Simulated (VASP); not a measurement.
Set up this calculation in VASP 6.6.1, as the native input.

| Item | Value |
| --- | --- |
| Task | single point |
| Functional | PBE |
| Potentials or basis | VASP PAW PBE potentials, release 64 (Al, C) |
| Cutoff | 520 eV |
| k mesh | 9 × 9 × 1 |
| Occupations | gaussian, width 0.1 eV |
| Spin | collinear spin |
| Starting moments | [0.0, 0.0, 0.0, 2.0] μB |
| Dipole correction | yes |
| Further INCAR settings | ALGO = Normal; EDIFF = 1e-06; NBANDS = 18; NELMDL = -8 |

The structure of Al3C lies in POSCAR:

```
Al3C
1.0
    2.8567582918      0.0000000000      0.0000000000
   -1.4283791459      2.4740252532      0.0000000000
    0.0000000000      0.0000000000     21.6013782090
Al C
3 1
Direct
    0.6666666667      0.3333333333      0.1851733700
    0.3333333333      0.6666666667      0.2916813796
    0.0000000000      0.0000000000      0.3981865474
    0.2222222222     -0.2222222222      0.4620713601
```

One way to write it, as run:

INCAR

```
ALGO = Normal
DIPOL = 0.5 0.5 0.334
EDIFF = 1E-6
ENCUT = 520
GGA = PE
GGA_COMPAT = F
IDIPOL = 3
ISIF = 2
ISMEAR = 0
ISPIN = 2
LASPH = T
LCHARG = T
LDIPOL = T
LELF = T
LORBIT = 11
LREAL = F
LVACPOTAV = T
LVHAR = T
LWAVE = F
MAGMOM = 0 0 0 2
NBANDS = 18
NELM = 200
NELMDL = -8
PREC = Accurate
SIGMA = 0.1
```

KPOINTS

```
k-points
0
Gamma
  9 9 1
```

Potentials or basis: VASP PAW PBE potentials, release 64 (Al, C).

Run with:

```bash
$ cat potpaw_PBE.64/Al/POTCAR potpaw_PBE.64/C/POTCAR > POTCAR
$ mpirun -np 1 vasp_std > vasp.out
```

It gave:

The largest force is 4.177 eV/Å, the net moment is 0.32 μB per cell and the site moments are Al +0.00, +0.02 (each value once); C +0.14 μB. The valence electrons inside the program's atomic spheres are Al 0.76, 0.77, 0.85; C 2.18.

Caveat: a moment this small can come from the mesh or the smearing.

Wall time 12 min on 1 thread of Intel Xeon 8259CL, on a shared host, peak memory 0.41 GiB.
